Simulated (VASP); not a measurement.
Here is a VASP 6.6.1 calculation.

The input INCAR:

```
SYSTEM = Mg9O8
  PREC = Accurate
  ENCUT = 520
  EDIFF = 1E-6
  ISMEAR = 0
  SIGMA = 0.02
  LREAL = .False.
  LASPH = .True.
  NELM = 120
  ALGO = Normal
  ISIF = 2
  LWAVE = .False.
  LCHARG = .False.
  GGA = PE
  IVDW = 12
  NBANDS = 47
  GGA_COMPAT = .False.
```

Contents of KPOINTS:

```
Automatic mesh
0
Gamma
  2 2 2
  0 0 0
```

POSCAR

```
Mg9O8
1.0
    0.0000000000      3.8760000000      3.8760000000
    3.8760000000      0.0000000000      3.8760000000
    3.8760000000      3.8760000000      0.0000000000
Mg O
9 8
Direct
    0.0076809856     -0.0092008514      0.0085357327
   -0.0233071465      0.0733982198      0.4729668473
   -0.0183832559      0.4841237100      0.0481213880
   -0.0223294634      0.4757352941      0.4740420537
    0.5017383901      0.0053924149     -0.0017912797
    0.5121584107     -0.0091418989      0.5040108359
    0.5019985810      0.4903605521     -0.0017903767
    0.5517438080      0.4840500516      0.4779496904
    0.1067674149      0.6456180341      0.6031874355
    0.2811509288      0.2364894221      0.2430343137
    0.2538499742      0.2484095717      0.7502256192
    0.2906793086      0.7412680599      0.2210977812
    0.2549593653      0.7449183437      0.7512916667
    0.7402973426      0.2452392931      0.2365354747
    0.7466989164      0.2364213106      0.7774868421
    0.7404558824      0.7755356037      0.2369094427
    0.7246638287      0.7414592363      0.7869845201
```

Potentials or basis: VASP PAW PBE potentials, release 64 (Mg, O).

The run is started by

```console
$ cat potpaw_PBE.64/Mg/POTCAR potpaw_PBE.64/O/POTCAR > POTCAR
$ mpirun -np 1 vasp_std > vasp.out
```

Q: Estimate the pressure.

A: 131.8 GPa.

Q: Estimate the dispersion energy per atom.

A: -0.430 eV.

Forces in eV/Å, atoms in the order of the input:
```
Mg   0.009  0.002 -0.010
Mg  -0.117  0.091 -0.120
Mg  -0.029 -0.055  0.032
Mg   0.122  0.092  0.121
Mg  -0.010  0.008 -0.005
Mg  -0.009  0.003  0.011
Mg   0.007  0.008  0.003
Mg   0.033 -0.050 -0.028
Mg  -0.001 -0.078 -0.002
O    0.033 -0.043 -0.043
O   -0.046  0.044 -0.046
O   -0.061 -0.051  0.059
O    0.049  0.049  0.048
O    0.048  0.042  0.045
O   -0.044 -0.043  0.032
O   -0.040  0.026 -0.036
O    0.057 -0.045 -0.061
```

Caveat: the k points lie up to 0.70 Å⁻¹ apart, too coarse for converged energies and pressures of a metal.

Timing: the PBE+D3(BJ) single point behind this (17 atoms in its input) took 2.1 min on one MPI rank of Intel Xeon 8481C. The host was shared with other jobs.
